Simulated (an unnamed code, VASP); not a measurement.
Given: the input of a run of VASP 6.6.1 on HfC.

File INCAR:

```
SYSTEM = HfC
ALGO = Normal ; EDIFF = 1E-6
ENCUT = 600 ; GGA = PE
GGA_COMPAT = .False. ; ISIF = 2
ISMEAR = -1 ; LASPH = .True.
LCHARG = .False. ; LREAL = .False.
LWAVE = .False. ; NBANDS = 14
NELM = 120 ; PREC = Accurate
SIGMA = 0.03
```

The input KPOINTS:

```
k-points
0
Gamma
  7 4 6
  0 0 0
```

File POSCAR:

```
HfC
1.0
    2.4394258800      0.0000000000      0.0000000000
    0.0000000000      4.6949966100      0.0000000000
    0.0000000000      0.0000000000      2.5622747300
Hf C
1 1
Direct
    0.0000000000      0.0000000000      0.0000000000
    0.0000000000      0.5000000000      0.7500000000
```

Potentials or basis: VASP PAW PBE potentials, release 64 (Hf_pv, C).

Run with:

```console
$ cat potpaw_PBE.64/Hf_pv/POTCAR potpaw_PBE.64/C/POTCAR > POTCAR
$ mpirun -np 1 vasp_std > vasp.out
```

Question: Translate it to the unnamed code. Potentials there: all-electron LAPW, scalar-relativistic.

Answer: As run (the cutoff follows the program's own potentials):

Contents of input.yaml:

```yaml
crystal:
  lattice:
    - [2.43942588, 0.0, 0.0]
    - [0.0, 4.69499661, 0.0]
    - [0.0, 0.0, 2.56227473]
  atoms:
    - { symbol: Hf, position: [0.0, 0.0, 0.0] }
    - { symbol: C, position: [0.0, 0.5, 0.75] }
kpoints:
  mp_grid: { grid: [7, 4, 6] }
scf:
  occupations: { method: fermi_dirac, width: 0.03 }
hamiltonian:
  xc: pbe
  pseudopotentials: { kind: all_electron, lapw: { basis_error: 0.002 } }
output:
  forces: true
  stress: true
  eigenvalues: true
```

Potentials or basis: all-electron LAPW, scalar-relativistic.

The run is started by

```console
$ dft run input.yaml --threads 1 --pin off --max-ram 3072MiB --backend cpu --events-out ev --progress --plain --runs-dir out
```

Both were run:

|  | VASP | unnamed code | unnamed code less VASP |
| --- | --- | --- | --- |
| gap on the k mesh at the Fermi level (eV) | none | none | - |
| pressure (GPa) | 11.8 | 12.5 | +0.73 |
| traceless stress, the component that is largest in VASP (GPa) | -62.79 | -63.22 | -0.434 |
| rms of the force components (eV/Å) | 0.078 | 0.069 | -0.0090 |

Atom by atom the forces differ by 0.009 eV/Å (rms over components). A gap of «none» marks a metal or a gap that the smearing closes. The unnamed code ran all-electron here, and VASP with PAW potentials.

The k mesh is coarse, so the values compare programs but aren't converged. Neither program's run includes spin-orbit coupling. Noted on the unnamed code's run: the k mesh is thin for a metal, which can move the energy by tens of meV per atom.

Run times:

|  | VASP | unnamed code |
| --- | --- | --- |
| wall time | not given | 61 s |
| run on | 1 core | 1 thread |
| processor | Intel Xeon 8259CL | Intel Xeon at 2.5 GHz (Skylake/Cascade Lake) |
| launch command | `mpirun -np 1 vasp_std > vasp.out` | `dft run input.yaml --threads 1 --pin off --max-ram 3072MiB --backend cpu --events-out ev --progress --plain --runs-dir out` |

Each time is that of a single run on a shared host, so it is rough. A time includes anything else that the run computed. The unnamed code was a development build. These times show the scale of the cost.
